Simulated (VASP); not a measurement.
Wanted: the native input for a VASP 6.6.1 run.

```yaml
Task: single point
Functional: LDA
Potentials_or_basis: VASP PAW LDA potentials, release 64 (Te, Pt)
Cutoff: 520 eV
k_mesh: 12 × 12 × 8
Occupations: gaussian, width 0.15 eV
Spin: collinear spin
Starting_moments: "[0.0, 0.0, 0.25, 0.25] μB"
Fixed_moment: 0.5 μB
Dipole_correction: no
Further_INCAR_settings: ALGO = Normal; EDIFF = 1e-06; NBANDS = 28
```

The structure of TePt lies in POSCAR:

```
TePt
1.0
    4.3599000120      0.0000000000      0.0000000000
   -2.1799500060      3.7757841684      0.0000000000
    0.0000000000      0.0000000000      5.7159375000
Te Pt
2 2
Direct
    0.3333333333      0.6666666667      0.2500000000
    0.6666666667      0.3333333333      0.7500000000
    0.0000000000      0.0000000000      0.0000000000
    0.0000000000      0.0000000000      0.5000000000
```

One way to write it, as run:

INCAR

```
  PREC = Accurate
  ENCUT = 520
  EDIFF = 1E-6
  ISMEAR = 0
  SIGMA = 0.15
  LREAL = False
  LASPH = True
  NELM = 150
  ALGO = Normal
  ISIF = 2
  LWAVE = False
  LCHARG = True
  ISPIN = 2
  MAGMOM = 0 0 0.25 0.25
  LORBIT = 11
  NUPDOWN = 0.5
  LMAXMIX = 4
  LELF = True
  LVHAR = True
  NBANDS = 28
```

KPOINTS

```
regular mesh
0
Gamma
  12 12 8
```

Potentials or basis: VASP PAW LDA potentials, release 64 (Te, Pt).

Launch:

```sh
$ cat potpaw_LDA.64/Te/POTCAR potpaw_LDA.64/Pt/POTCAR > POTCAR
$ mpirun -np 1 vasp_std > vasp.out
```

Results of the run:

| Property | Result |
| --- | --- |
| Pressure | -12.2 GPa |
| Net moment | 0.50 μB per cell |
| Site moments | Te +0.07; Pt +0.13 μB |
| Valence electrons inside the program's atomic spheres | Te 3.24; Pt 9.15 |

Caveat: the cell stands under tension; the total moment is fixed, so each spin has its own Fermi level and the state may be an excited one.

Run time: 4.7 min on 1 thread of Intel(R) Xeon(R) Processor (Emerald Rapids), on a shared host, peak memory 0.45 GiB.
